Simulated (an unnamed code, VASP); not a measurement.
# One calculation of C, two programs

```
C
1.0
     1.20083   -2.07948    0.00000
     1.20083    2.07948    0.00000
     0.00000    0.00000    7.37782
C
4
Direct
  0.08332 0.91668 0.74984
  0.58332 0.41668 0.25016
  0.91668 0.08332 0.25016
  0.41668 0.58332 0.74984
```

Change from the starting cell: normal strain along x -0.0233, normal strain along y -0.0233.

Alike in both runs: task single point; functional PBEsol; k mesh 18 × 18 × 6; occupations gaussian, width 0.15 eV; no spin polarisation.

|  | VASP | unnamed code |
| --- | --- | --- |
| version | VASP 6.6.1 | unnamed code |
| potentials or method | VASP PAW PBE potentials, release 64 (C) | scalar-relativistic, plane waves, PAW |
| plane-wave cutoff (eV) | 520 | 520 |
| valence electrons in the cell | 16 | 16 |

|  | VASP | unnamed code | unnamed code less VASP |
| --- | --- | --- | --- |
| gap on the k mesh at the Fermi level (eV) | none | none | - |
| pressure (GPa) | 20.7 | 20.0 | -0.71 |
| traceless stress, the component that is largest in VASP (GPa) | -20.81 | -20.02 | +0.793 |

VASP's potentials were made for PBE, not for PBEsol, and the unnamed code warns of the same on its side. A gap of «none» marks a metal or a gap that the smearing closes.

Run times:

|  | VASP | unnamed code |
| --- | --- | --- |
| wall time | not given | 11 s |
| run on | 1 core | 2 threads |
| processor | Intel Xeon Platinum 8488C (Sapphire Rapids) | Arm Neoverse N1 |
| launch command | `mpirun -np 1 vasp_std > vasp.out` | `dft run input.yaml --threads 2 --pin off --max-ram 4096MiB --backend cpu --events-out ev --progress --plain --runs-dir out` |

Each run was timed once on a host shared with other jobs, which can slow it. A time includes anything else that the run computed. The unnamed code was a development build.
